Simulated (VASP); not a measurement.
Input of a VASP 6.6.1 run:

Contents of INCAR:

```
PREC     = Accurate       # precision mode
ENCUT    = 500            # plane-wave cutoff, eV
EDIFF    = 1E-6           # SCF threshold, eV
ISMEAR   = 0              # smearing method
SIGMA    = 0.03           # smearing width, eV
LREAL    = F              # projectors in reciprocal space
LASPH    = T              # aspherical terms in the spheres
NELM     = 120            # most SCF steps
ALGO     = Normal         # electronic algorithm
ISIF     = 2              # what is computed and relaxed
LWAVE    = F              # write WAVECAR
LCHARG   = F              # write CHGCAR
GGA      = CA             # functional
NBANDS   = 17             # bands
GGA_COMPAT= F
```

Contents of KPOINTS:

```
Automatic mesh
0
Gamma
  9 9 8
```

The input POSCAR:

```
CaAlSiH
1.0
    3.9873150643      0.0000000000      0.0000000000
   -1.9936575322      3.4531161385      0.0000000000
    0.0000000000      0.0000000000      4.3461384164
Ca Al Si H
1 1 1 1
Direct
    1.0000000000      0.0000000000     -0.0002642092
    0.6666666667      0.3333333333      0.4612551950
    0.3333333333      0.6666666667      0.5791327030
    0.6666666667      0.3333333333      0.0705666847
```

Potentials or basis: VASP PAW LDA potentials, release 64 (Ca_sv, Al, Si, H).

Launch:

```bash
$ cat potpaw_LDA.64/Ca_sv/POTCAR potpaw_LDA.64/Al/POTCAR potpaw_LDA.64/Si/POTCAR potpaw_LDA.64/H/POTCAR > POTCAR
$ mpirun -np 1 vasp_std > vasp.out
```

Question: What does it give for the largest force?

Answer: 0.285 eV/Å.

Question: What does it give for the band gap on the k mesh?

Answer: 0.04 eV (least direct gap 0.94 eV).

Stress tensor (GPa, compression positive):
```
7.40 0.00 0.00
0.00 7.40 0.00
0.00 0.00 5.41
```

Caveat: the cell differs from its parent crystal (atoms displaced along a vibrational mode, the cell strained); the cell stands under pressure. A k mesh can miss the band edges.

Run time: the LDA single point behind this (4 atoms in its input) took 68 s on one MPI rank of Intel Xeon 8481C. The host was shared with other jobs.
